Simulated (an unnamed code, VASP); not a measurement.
**One calculation of CSO, two programs**

```
O C S
1.0
    10.25669    0.00000    0.00000
     0.00000   10.25669    0.00000
     0.00000    0.00000   10.25669
O C S
10 10 10
Direct
  0.48233 0.30488 0.04380
  0.17074 0.11924 0.33851
  0.96570 0.48534 0.61542
  0.05399 0.78281 0.67087
  0.73606 0.91387 0.76846
  0.74994 0.23064 0.50479
  0.62647 0.54182 0.55674
  0.76748 0.94899 0.31295
  0.18868 0.34626 0.85095
  0.23952 0.05134 0.03003
  0.48178 0.32834 0.15451
  0.19136 0.00839 0.33234
  0.92196 0.50300 0.71808
  0.14092 0.76152 0.74008
  0.65774 0.92760 0.84871
  0.68435 0.23513 0.59668
  0.57705 0.64298 0.54614
  0.81032 0.84865 0.34237
  0.16679 0.36478 0.96045
  0.13507 0.03725 0.98851
  0.48120 0.36042 0.30297
  0.21920 0.85917 0.32365
  0.86349 0.52656 0.85655
  0.25870 0.73402 0.83272
  0.55221 0.94701 0.95608
  0.59626 0.24168 0.72077
  0.51007 0.77851 0.53141
  0.86815 0.71362 0.38211
  0.13749 0.38781 0.10770
  0.99469 0.01967 0.93292
```

Alike in both runs: functional r2SCAN; dispersion D3(BJ); k mesh 1 × 1 × 1; occupations fermi-dirac, width 0.02 eV; no spin polarisation.

The unnamed code relaxed the structure, and its values are those at the end. VASP's run is a single point on that final structure, the one shown.

|  | VASP | unnamed code |
| --- | --- | --- |
| version | VASP 6.6.1 | unnamed code |
| potentials or method | VASP PAW PBE potentials, release 64 (O_h, C_h, S) | scalar-relativistic, plane waves, PAW |
| plane-wave cutoff (eV) | 1100 | 500 |
| valence electrons in the cell | 160 | 160 |

The unnamed code gave:

* gap on the k mesh at the Fermi level (eV): 5.40
* rms of the force components (eV/Å): 0.074

What did VASP give for the same quantities?

gap on the k mesh at the Fermi level (eV): 5.41; rms of the force components (eV/Å): 0.162.

VASP's potentials were made for PBE, not for r2SCAN. The unnamed code's warnings: dispersion damping borrowed, xc potential rough in thin density.

How long it took:

- unnamed code: 75 s of wall time on 4 threads of an AMD EPYC 7R13 (Zen 3), started by `dft run input.yaml --threads 4 --pin off --max-ram 10240MiB --backend cpu --events-out ev --progress --plain --runs-dir out`.

Each run was timed once on a shared host, so it is rough. The unnamed code's time covers its whole relaxation, of 8 steps. The unnamed code was a development build.
